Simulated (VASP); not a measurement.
Yb, 1 atom in the cell. The structure is cubic, space group Im-3m (No. 229). The conventional cell has a = 4.303 Å, b = 4.303 Å, c = 4.303 Å, α = 90.00°, β = 90.00°, γ = 90.00°. Yb (site symmetry m-3m) has 14 Yb at 3.73 to 4.30 Å within 4.9 Å. This isn't the form of Yb at room conditions, which is fcc.

- Program: VASP 6.6.1
- Task: relaxation of cell and atoms
- Functional: PBEsol
- Potentials or basis: VASP PAW PBE potentials, release 64 (Yb)
- Cutoff: 600 eV
- k mesh: 9 × 9 × 9
- Occupations: fermi-dirac, width 0.05 eV
- Spin: collinear spin, ferromagnetic start
- Starting moments: [1.0] μB
- Dipole correction: no
- Further INCAR settings: ALGO = Normal; EDIFF = 1e-06; IBRION = 2; EDIFFG = -0.01; NSW = 80; ISIF = 3

Potentials or basis: VASP PAW PBE potentials, release 64 (Yb).

Run with:

```console
$ cat potpaw_PBE.64/Yb/POTCAR > POTCAR
$ mpirun -np 1 vasp_std > vasp.out
```

Hardware: 1 thread of Intel(R) Xeon(R) Platinum 8259CL CPU @ 2.50GHz (Skylake/Cascade Lake), with other jobs on the host.

Question: Estimate the wall time of this run.

Answer: Run time: 77 min on 1 thread of Intel(R) Xeon(R) Platinum 8259CL CPU @ 2.50GHz (Skylake/Cascade Lake), on a shared host, peak memory 0.27 GiB. Counts: scf iterations 642, k points 35, ion steps 33.
